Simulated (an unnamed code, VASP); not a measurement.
**SnPb2O3 in VASP and in the unnamed code**

```
CELL_PARAMETERS angstrom
3.98539 0.00000 0.00000
0.00000 3.98539 0.00000
0.00000 0.00000 16.39074
ATOMIC_POSITIONS crystal
Sn 0.50000 0.00000 0.91636
Sn 0.00000 0.50000 0.08364
Pb 0.50000 0.00000 0.22628
Pb 0.50000 0.00000 0.57425
Pb 0.00000 0.50000 0.42575
Pb 0.00000 0.50000 0.77372
O 0.50000 0.50000 0.84831
O 0.50000 0.50000 0.15169
O 0.50000 0.50000 0.50000
O 0.00000 0.00000 0.84831
O 0.00000 0.00000 0.15169
O 0.00000 0.00000 0.50000
```

Alike in both runs: functional PBE; k mesh 8 × 8 × 2; occupations gaussian, width 0.02 eV; no spin polarisation.

The unnamed code relaxed the structure, and its values are those at the end. VASP's run is a single point on that final structure, the one shown.

```csv
,VASP,unnamed code
version,VASP 6.6.1,unnamed code
potentials or method,"VASP PAW PBE potentials, release 64 (Sn_d, Pb_d, O)","scalar-relativistic, plane waves, PAW"
plane-wave cutoff (eV),520,420
valence electrons in the cell,120,120
```

The unnamed code gave:

* gap on the k mesh at the Fermi level (eV): 1.22
* least direct gap on the mesh (eV): 1.53
* pressure (GPa): 0.0
* rms of the force components (eV/Å): 0.002

Task: Which values does VASP return?

Result: gap on the k mesh at the Fermi level (eV): 1.21; least direct gap on the mesh (eV): 1.51; pressure (GPa): 0.1; rms of the force components (eV/Å): 0.019.

Neither program's run includes spin-orbit coupling.

Cost of the runs:

|  | VASP | unnamed code |
| --- | --- | --- |
| wall time | not given | 17 s |
| run on | 4 cores (one MPI rank each) | 4 threads |
| processor | Intel Xeon Platinum 8259CL (Skylake/Cascade Lake) | Arm Neoverse V2 |
| launch command | `mpirun -np 4 vasp_std > vasp.out` | `dft run input.yaml --threads 4 --pin off --max-ram 8192MiB --backend cpu --events-out ev --progress --plain --runs-dir out` |

Each run was timed once on a shared host, so it is rough. The unnamed code's time covers its whole relaxation, of 2 steps. The unnamed code was a development build.
